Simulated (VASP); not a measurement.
# Sn5Ge (P3m1) in VASP: a series of runs, part 2 of 2

VASP 6.6.1. Earlier steps stand in the parts before.

## 3. Relaxation of cell and atoms, PBE

This run uses another cell than the first one, of 30.87 Å³/atom.

INCAR reads:

```
  PREC = Accurate
  ENCUT = 600
  EDIFF = 1E-6
  ISMEAR = -1
  SIGMA = 0.02
  LREAL = False
  LASPH = True
  NELM = 80
  ALGO = Normal
  ISIF = 3
  LWAVE = False
  LCHARG = False
  GGA = PE
  IBRION = 2
  NSW = 80
  EDIFFG = -0.005
```

KPOINTS reads:

```
regular mesh
0
Gamma
  6 6 2
```

POSCAR reads:

```
Sn5Ge
1.0
    4.4362980897      0.0000000000      0.0000000000
   -2.2181490449      3.8419468444      0.0000000000
    0.0000000000      0.0000000000     10.8666666667
Ge Sn
1 5
Direct
    0.0000000000      0.0000000000      0.0000000000
    0.6666666667      0.3333333333      0.6666666667
    0.3333333333      0.6666666667      0.3333333333
    0.6666666667      0.3333333333      0.9166666667
    0.3333333333      0.6666666667      0.5833333333
    0.0000000000      0.0000000000      0.2500000000
```

Potentials or basis: VASP PAW PBE potentials, release 64 (Ge_d, Sn_d).

Run with:

```console
$ cat potpaw_PBE.64/Ge_d/POTCAR potpaw_PBE.64/Sn_d/POTCAR > POTCAR
$ mpirun -np 1 vasp_std > vasp.out
```

OUTCAR:

```text
PREC = Accurate
   ENCUT = 600
   EDIFF = 1E-6
   ISMEAR = -1
   LREAL = False
   LASPH = True
   NELM = 80
   ISIF = 3
   GGA = PE
   IBRION = 2
   NSW = 80
   EDIFFG = -0.005

 ion  position               nearest neighbor table
   1  0.000  0.000  0.000-   4 2.72   4 2.72   4 2.72   6 2.72
   2  0.667  0.333  0.667-   5 2.72   5 2.72   4 2.72   5 2.72
   3  0.333  0.667  0.333-   6 2.72   6 2.72   6 2.72   5 2.72
   4  0.667  0.333  0.917-   1 2.72   1 2.72   1 2.72   2 2.72
   5  0.333  0.667  0.583-   2 2.72   2 2.72   3 2.72   2 2.72
   6  0.000  0.000  0.250-   3 2.72   3 2.72   3 2.72   1 2.72

  LATTYP: Found a hexagonal cell.
 ALAT       =     4.4362980897
 C/A-ratio  =     2.4494897428

  Lattice vectors:

 A1 = (   4.4362980897,   0.0000000000,   0.0000000000)
 A2 = (  -2.2181490449,   3.8419468444,   0.0000000000)
 A3 = (   0.0000000000,   0.0000000000,  10.8666666667)

Analysis of symmetry for initial positions (statically):
=====================================================================
 Subroutine PRICEL returns:
 Original cell was already a primitive cell.

 Routine SETGRP: Setting up the symmetry group for a
 hexagonal supercell.

 Subroutine GETGRP returns: Found  6 space group operations
 (whereof  6 operations were pure point group operations)
 out of a pool of 24 trial point group operations.

The static configuration has the point symmetry C_3v.

Analysis of symmetry for dynamics (positions and initial velocities):
=====================================================================
 Subroutine PRICEL returns:
 Original cell was already a primitive cell.

 Routine SETGRP: Setting up the symmetry group for a
 hexagonal supercell.

 Subroutine GETGRP returns: Found  6 space group operations
 (whereof  6 operations were pure point group operations)
 out of a pool of 24 trial point group operations.

The dynamic configuration has the point symmetry C_3v.

 Subroutine INISYM returns: Found  6 space group operations
 (whereof  6 operations are pure point group operations),
 and found     1 'primitive' translations

----------------------------------------------------------------------------------------

                                     Primitive cell

  volume of cell :     185.2117

  direct lattice vectors                    reciprocal lattice vectors
     4.436298090  0.000000000  0.000000000     0.225413167  0.130142352  0.000000000
    -2.218149045  3.841946844  0.000000000     0.000000000  0.260284705  0.000000000
     0.000000000  0.000000000 10.866666667     0.000000000  0.000000000  0.092024540

  length of vectors
     4.436298090  4.436298090 10.866666667     0.260284705  0.260284705  0.092024540

  position of ions in fractional coordinates (direct lattice)
     0.000000000  0.000000000  0.000000000
     0.666666667  0.333333333  0.666666667
     0.333333333  0.666666667  0.333333333
     0.666666667  0.333333333  0.916666667
     0.333333333  0.666666667  0.583333333
     0.000000000  0.000000000  0.250000000

  ion indices of the primitive-cell ions
   primitive index   ion index
                 1           1
                 2           2
                 3           3
                 4           4
                 5           5
                 6           6

----------------------------------------------------------------------------------------

 KPOINTS: regular mesh

Automatic generation of k-mesh.
 Grid dimensions read from file:
 generate k-points for:    6    6    2

 Generating k-lattice:

[... 22 lines left out ...]
  0.166667  0.166667  0.000000      6.000000
  0.333333  0.166667  0.000000     12.000000
  0.333333  0.333333  0.000000      2.000000
  0.000000  0.000000  0.500000      1.000000
  0.166667  0.000000  0.500000      6.000000
  0.333333  0.000000  0.500000      6.000000
  0.500000  0.000000  0.500000      3.000000
  0.166667  0.166667  0.500000      6.000000
  0.333333  0.166667  0.500000     12.000000
  0.333333  0.333333  0.500000      2.000000
   k-points           NKPTS =     14   k-points in BZ     NKDIM =     14   number of bands    NBANDS=     50
   number of dos      NEDOS =    301   number of ions     NIONS =      6
   total plane-waves  NPLWV = 116640
   dimension x,y,z NGX =    36 NGY =   36 NGZ =   90
   dimension x,y,z NGXF=    72 NGYF=   72 NGZF=  180
   ions per type =               1   5
   NGX,Y,Z   is equivalent  to a cutoff of  13.49, 13.49, 13.77 a.u.
   NGXF,Y,Z  is equivalent  to a cutoff of  26.98, 26.98, 27.54 a.u.
 SYSTEM =  unknown system
   PREC   = accura    normal or accurate (medium, high low for compatibility)
   ISTART =      0    job   : 0-new  1-cont  2-samecut
   ICHARG =      2    charge: 1-file 2-atom 10-const
   ISPIN  =      1    spin polarized calculation?
   LNONCOLLINEAR =      F non collinear calculations
   LSORBIT =      F    spin-orbit coupling
   LASPH  =      T    aspherical Exc in radial PAW
   ENCUT  =  600.0 eV  44.10 Ry    6.64 a.u.   8.86  8.86 21.70*2*pi/ulx,y,z
   NELM   =     80;   NELMIN=  2; NELMDL= -5     # of ELM steps
   EDIFF  = 0.1E-05   stopping-criterion for ELM
   LREAL  =      F    real-space projection
   EDIFFG = -.5E-02   stopping-criterion for IOM
   NSW    =     80    number of steps for IOM
   IBRION =      2    ionic relax: 0-MD 1-quasi-New 2-CG
   NFREE  =      1    steps in history (QN), initial steepest desc. (CG)
   ISIF   =      3    stress and relaxation
   ISYM   =      2    0-nonsym 1-usesym 2-fastsym
   POTIM  = 0.5000    time-step for ionic-motion
   TEBEG  =    0.0;   TEEND  =   0.0 temperature during run
   PSTRESS=    0.0 pullay stress
   NELECT =      84.0000    total number of electrons
   NUPDOWN=      -1.0000    fix difference up-down
   EMIN   =  10.00;   EMAX   =-10.00  energy-range for DOS
   EFERMI =   0.00;   METHOD = LEGACY
   ISMEAR =    -1;   SIGMA  =   0.02  broadening in eV -4-tet -1-fermi 0-gaus
   EFERMI_NEDOS =   21; number of points for ismear=-14 and -15
   IALGO  =     38    algorithm
   IMIX   =      4    mixing-type and parameters
     AMIX     =   0.40;   BMIX     =  1.00
     AMIX_MAG =   1.60;   BMIX_MAG =  1.00
  volume/ion in A,a.u.               =      30.87       208.31
  Fermi-wavevector in a.u.,A,eV,Ry     =   1.257801  2.376898 21.525264  1.582062
  Thomas-Fermi vector in A             =   2.391442
   LORBIT       =      0    0 simple, 1 ext, 2 COOP (PROOUT), +10 PAW based schemes
   GGA     = PE    functional components
   LHFCALC =     F    Hartree Fock is set to
   AEXX    =    0.0000 exact exchange contribution
   IVDW    =     0    specifies the selected vdW correction
   LEPSILON=     F    determine dielectric tensor
   LRPA    =     F    only Hartree local field effects (RPA)
 conjugate gradient relaxation of ions
 non-spin polarized calculation
  energy-cutoff  :      600.00
  volume of cell :      185.21
 maximum number of plane-waves:      6237
 NGX is ok and might be reduce to    36
   NGX = 17   NGY = 17   NGZ = 43

--------------------------------------- Ionic step        1  -------------------------------------------

 number of electron      84.0000023 magnetization

 Free energy of the ion-electron system (eV)
  ---------------------------------------------------
  ext. energy  EPLUGINS =         0.00000000
  ---------------------------------------------------
  free energy    TOTEN  =       -23.02524763 eV

  energy without entropy =      -23.02354444  energy(sigma->0) =      -23.02439604

 E-fermi :   6.0640     XC(G=0):  -9.2019

 val. band max:        6.0265049057   @ k =   0.0000   0.0000   0.5000
 cond. band min:       6.0819651575   @ k =   0.5000   0.0000   0.5000
 fundamental gap:      0.0554602519
 Fermi energy:         6.0639663831

 k-point     1 :       0.0000    0.0000    0.0000
  band No.  band energies     occupation
      1     -18.5174      2.00000
      2     -18.5171      2.00000
      3     -18.5171      2.00000
      4     -18.5024      2.00000
      5     -18.5024      2.00000
      6     -15.9081      2.00000
[... 844 lines left out ...]
  FREE ENERGIE OF THE ION-ELECTRON SYSTEM (eV)
  ---------------------------------------------------
  free  energy   TOTEN  =       -23.4827337567 eV

  energy  without entropy=      -23.4812625591  energy(sigma->0) =      -23.48199816

[... ionic steps 4 to 15 ...]

--------------------------------------- Ionic step       16  -------------------------------------------

 number of electron      83.9999986 magnetization

------------------------ aborting loop because EDIFF is reached ----------------------------------------
[... 75 lines left out ...]
--------------------------------------- Ionic step       18  -------------------------------------------

 number of electron      83.9999986 magnetization

 Free energy of the ion-electron system (eV)
  ---------------------------------------------------
  ext. energy  EPLUGINS =         0.00000000
  ---------------------------------------------------
  free energy    TOTEN  =       -23.54146531 eV

  energy without entropy =      -23.53942397  energy(sigma->0) =      -23.54044464

 E-fermi :   4.6968     XC(G=0):  -8.7051

 val. band max:        4.6824441212   @ k =   0.5000   0.0000   0.5000
 cond. band min:       4.6999940774   @ k =   0.0000   0.0000   0.5000
 fundamental gap:      0.0175499562
 Fermi energy:         4.6967507395

 k-point     1 :       0.0000    0.0000    0.0000
  band No.  band energies     occupation
      1     -19.7629      2.00000
      2     -19.7622      2.00000
      3     -19.7622      2.00000
      4     -19.7491      2.00000
      5     -19.7491      2.00000
      6     -16.7683      2.00000
[... 764 lines left out ...]
  FREE ENERGIE OF THE ION-ELECTRON SYSTEM (eV)
  ---------------------------------------------------
  free  energy   TOTEN  =       -23.5414653086 eV

  energy  without entropy=      -23.5394239691  energy(sigma->0) =      -23.54044464

 reached required accuracy - stopping structural energy minimisation
```

Wall time 48 min (1 thread of Intel Xeon 8259CL, shared host); peak memory 0.43 GiB.

Results:

| Property | Result |
| --- | --- |
| Free energy | -23.5415 eV |
| Relaxed volume | 34.58 Å³/atom |
| Relaxed cell | a = 4.610 Å, b = 4.610 Å, c = 11.274 Å, α = 90.00°, β = 90.00°, γ = 120.00° |
| Space group after relaxing (to 0.1 Å) | P3m1 (No. 156) |
| Energy gained by relaxing | 86.0 meV/atom |
| Ionic steps | 18 |
| Pressure after relaxing | 0.0 GPa |
| Largest force after relaxing | 0.005 eV/Å |
| Band gap on the k mesh | zero (bands 42 and 43 overlap by 0.23 eV) |

Forces in eV/Å, atoms in the order of the input:
```
Ge   0.000  0.000 -0.002
Sn   0.000  0.000 -0.002
Sn   0.000  0.000  0.005
Sn   0.000  0.000 -0.004
Sn   0.000  0.000  0.001
Sn   0.000  0.000  0.003
```

The path:
| step | energy change (eV) | largest force (eV/Å) | pressure (GPa) | volume (Å³) |
| --- | --- | --- | --- | --- |
| 1 | 0.0000 | 1.1566 | 6.15 | 185.21 |
| 2 | -0.4118 | 0.3749 | -1.69 | 218.82 |
| 3 | -0.4575 | 0.5122 | -0.28 | 209.54 |
| 4 | -0.4573 | 0.5227 | -0.14 | 209.03 |
| 5 | -0.4808 | 0.3651 | -0.06 | 208.26 |
| 6 | -0.5066 | 0.2822 | 0.28 | 206.14 |
| 7 | -0.5139 | 0.1506 | -0.12 | 208.28 |
| 8 | -0.5140 | 0.1398 | -0.17 | 208.47 |
| 9 | -0.5160 | 0.0161 | 0.02 | 207.33 |
| 10 | -0.5160 | 0.0228 | 0.01 | 207.40 |
| 11 | -0.5160 | 0.0204 | 0.02 | 207.38 |
| 12 | -0.5161 | 0.0260 | -0.01 | 207.48 |
| 13 | -0.5161 | 0.0253 | 0.01 | 207.48 |
| 14 | -0.5161 | 0.0251 | 0.01 | 207.48 |
| 15 | -0.5162 | 0.0138 | -0.03 | 207.60 |
| 16 | -0.5162 | 0.0132 | -0.03 | 207.62 |
| 17 | -0.5162 | 0.0097 | 0.04 | 207.39 |
| 18 | -0.5162 | 0.0047 | 0.01 | 207.47 |

Final structure:
```cif
data_structure
_symmetry_space_group_name_H-M 'P 1'
_symmetry_Int_Tables_number 1
_cell_length_a 4.6097
_cell_length_b 4.6097
_cell_length_c 11.2741
_cell_angle_alpha 90.000
_cell_angle_beta 90.000
_cell_angle_gamma 120.000
_cell_volume 207.47
loop_
_atom_site_label
_atom_site_type_symbol
_atom_site_fract_x
_atom_site_fract_y
_atom_site_fract_z
_atom_site_occupancy
Ge1 Ge 0.00000 0.00000 0.99898 1
Sn1 Sn 0.66667 0.33333 0.67279 1
Sn2 Sn 0.33333 0.66667 0.32834 1
Sn3 Sn 0.66667 0.33333 0.92888 1
Sn4 Sn 0.33333 0.66667 0.58283 1
Sn5 Sn 0.00000 0.00000 0.23818 1
```

Caveat: semilocal functionals underestimate gaps, and a narrow one can read as zero; spin-orbit coupling is left out, which moves the levels of the heavy elements.

The gap in the log of VASP goes by the Fermi energy; the results here count the filled bands.